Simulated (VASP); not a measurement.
The system is Li.

```
Li
1.0
    -1.75465    1.75465    1.75465
     1.75465   -1.75465    1.75465
     1.75465    1.75465   -1.75465
Li
1
Direct
  0.00000 0.00000 0.00000
```

* Program: VASP 6.6.1
* Task: relaxation of volume and atoms at fixed shape
* Functional: PBEsol
* Potentials or basis: VASP PAW PBE potentials, release 64 (Li_sv)
* Cutoff: 750 eV
* k mesh: 10 × 10 × 10
* Occupations: fermi-dirac, width 0.05 eV
* Spin: no spin polarisation

At the start: pressure -0.9 GPa; volume 21.61 Å³/atom.

Question: How do energy, volume and symmetry change on relaxing?

Answer: Over 3 steps the energy falls by 4.1 meV/atom and the volume is 20.16 Å³/atom (-6.7 %); space group Im-3m (No. 229, to 0.1 Å) before and after.

The path:
```tsv
step	energy change (eV)	largest force (eV/Å)	pressure (GPa)	volume (Å³)
1	0.0000	0.0000	-0.88	21.61
2	-0.0018	0.0000	-0.67	21.24
3	-0.0041	0.0000	0.01	20.16
```

Final structure:
```cif
data_structure
_symmetry_space_group_name_H-M 'P 1'
_symmetry_Int_Tables_number 1
_cell_length_a 2.9698
_cell_length_b 2.9698
_cell_length_c 2.9698
_cell_angle_alpha 109.471
_cell_angle_beta 109.471
_cell_angle_gamma 109.471
_cell_volume 20.16
loop_
_atom_site_label
_atom_site_type_symbol
_atom_site_fract_x
_atom_site_fract_y
_atom_site_fract_z
_atom_site_occupancy
Li1 Li 0.00000 0.00000 0.00000 1
```

Caveat: the PAW data sets were made with another functional, which shifts forces and pressure a little.

Time and hardware: the PBEsol cell relaxation behind this took 22 s of wall time on one MPI rank of Intel Xeon 8481C. The command was `mpirun -np 1 vasp_std > vasp.out`. The host was shared with other jobs.
